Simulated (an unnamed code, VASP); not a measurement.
## Two plane-wave programs on Ga4As3P

File POSCAR:

```
Ga4As3P
1.0
    6.5793167118     -1.9852385558     -0.0017143402
    6.5793167118      1.9852385558     -0.0017143402
   -1.1980027241      0.0000000000      6.7654422102
P As Ga
1 3 4
Direct
   -0.0003193060     -0.0003193060     -0.0003347634
    0.5001899203      0.5001899203      0.5002460192
    0.7492823567      0.7492823567      0.2471277734
    0.2508406886      0.2508406886      0.7529543853
    0.4399528071      0.4399528071      0.8204434584
    0.9386652415      0.9386652415      0.3056574975
    0.1824511645      0.1824511645      0.0613241952
    0.6889371273      0.6889371273      0.5625814343
```

The input INCAR.step1:

```
SYSTEM = Ga4As3P
PREC     = Accurate       ! precision mode
ENCUT    = 520            ! plane-wave cutoff, eV
ISMEAR   = 0              ! smearing method
SIGMA    = 0.01           ! smearing width, eV
LREAL    = .FALSE.        ! projectors in reciprocal space
LASPH    = .TRUE.         ! aspherical terms in the spheres
NELM     = 80             ! most SCF steps
NBANDS   = 46             ! bands
GGA      = PE             ! functional
ALGO     = Normal         ! electronic algorithm
EDIFF    = 1E-4           ! SCF threshold, eV
LWAVE    = .TRUE.         ! write WAVECAR
LCHARG   = .FALSE.        ! write CHGCAR
```

File INCAR.step2:

```
SYSTEM = Ga4As3P
PREC     = Accurate       ! precision mode
ENCUT    = 520            ! plane-wave cutoff, eV
EDIFF    = 1E-6           ! SCF threshold, eV
ISMEAR   = 0              ! smearing method
SIGMA    = 0.01           ! smearing width, eV
LREAL    = .FALSE.        ! projectors in reciprocal space
LASPH    = .TRUE.         ! aspherical terms in the spheres
NELM     = 80             ! most SCF steps
ALGO     = Normal         ! electronic algorithm
ISIF     = 2              ! what is computed and relaxed
LWAVE    = .FALSE.        ! write WAVECAR
LCHARG   = .FALSE.        ! write CHGCAR
METAGGA  = R2SCAN         ! meta-GGA
LMIXTAU  = .TRUE.       
NBANDS   = 46             ! bands
ISTART   = 1
```

KPOINTS

```
Automatic mesh
0
G
  6 6 4
  0 0 0
```

Input for the unnamed code:

```yaml
crystal:
  lattice:
    - [6.5793167118, -1.9852385558, -0.0017143402]
    - [6.5793167118, 1.9852385558, -0.0017143402]
    - [-1.1980027241, 0.0, 6.7654422102]
  atoms:
    - { symbol: P, position: [-0.000319306, -0.000319306, -0.0003347634] }
    - { symbol: As, position: [0.5001899203, 0.5001899203, 0.5002460192] }
    - { symbol: As, position: [0.7492823567, 0.7492823567, 0.2471277734] }
    - { symbol: As, position: [0.2508406886, 0.2508406886, 0.7529543853] }
    - { symbol: Ga, position: [0.4399528071, 0.4399528071, 0.8204434584] }
    - { symbol: Ga, position: [0.9386652415, 0.9386652415, 0.3056574975] }
    - { symbol: Ga, position: [0.1824511645, 0.1824511645, 0.0613241952] }
    - { symbol: Ga, position: [0.6889371273, 0.6889371273, 0.5625814343] }
kpoints:
  mp_grid: { grid: [6, 6, 4] }
  band_path:
    path:
      - [0.0, 0.0, 0.0]
      - [-0.2734775396, 0.2734775396, 0.0]
      - [-0.7265224604, -0.2734775396, 0.0]
      - [-0.5, -0.5, 0.0]
      - [-0.5, -0.5, 0.5]
      - [-0.7343740702, -0.2656259298, 0.5]
      - [-0.2656259298, 0.2656259298, 0.5]
      - [0.0, 0.0, 0.5]
      - [-0.5, 0.0, 0.5]
    npoints: 1
hamiltonian:
  xc: r2scan
scf:
  occupations: { method: fixed }
  n_extra_bands: 6
output:
  forces: true
  stress: true
  eigenvalues: true
```

Alike in both runs: task single point; functional r2SCAN; k mesh 6 × 6 × 4; no spin polarisation.

|  | VASP | unnamed code |
| --- | --- | --- |
| version | VASP 6.6.1 | unnamed code |
| potentials or method | VASP PAW PBE potentials, release 64 (P, As, Ga_d) | plane waves, PAW |
| plane-wave cutoff (eV) | 520 | 500 |
| occupations | gaussian, width 0.01 eV | fixed |
| valence electrons in the cell | 72 | 102 |

The unnamed code gave:

| Item | Value |
| --- | --- |
| gap on the k mesh at the Fermi level (eV) | 1.25 |
| pressure (GPa) | 0.0 |

Question: What did VASP give for the same quantities?

Answer: gap on the k mesh at the Fermi level (eV): 1.23; pressure (GPa): 0.1.

VASP's potentials were made for PBE, not for r2SCAN. VASP's potentials hold 72 valence electrons a cell and the unnamed code's 102, so a difference there can come from the potentials and not from the codes.

Cost of the runs:

- unnamed code: 28 s of wall time on 4 threads of an Arm Neoverse V2, started by `dft run input.yaml --threads 4 --pin off --max-ram 6451MiB --backend cpu --events-out ev --progress --plain --runs-dir out`.

Each run was timed once on a shared host, so it is rough. A run may also have computed things that aren't shown. The unnamed code was a development build. These times show the scale of the cost.
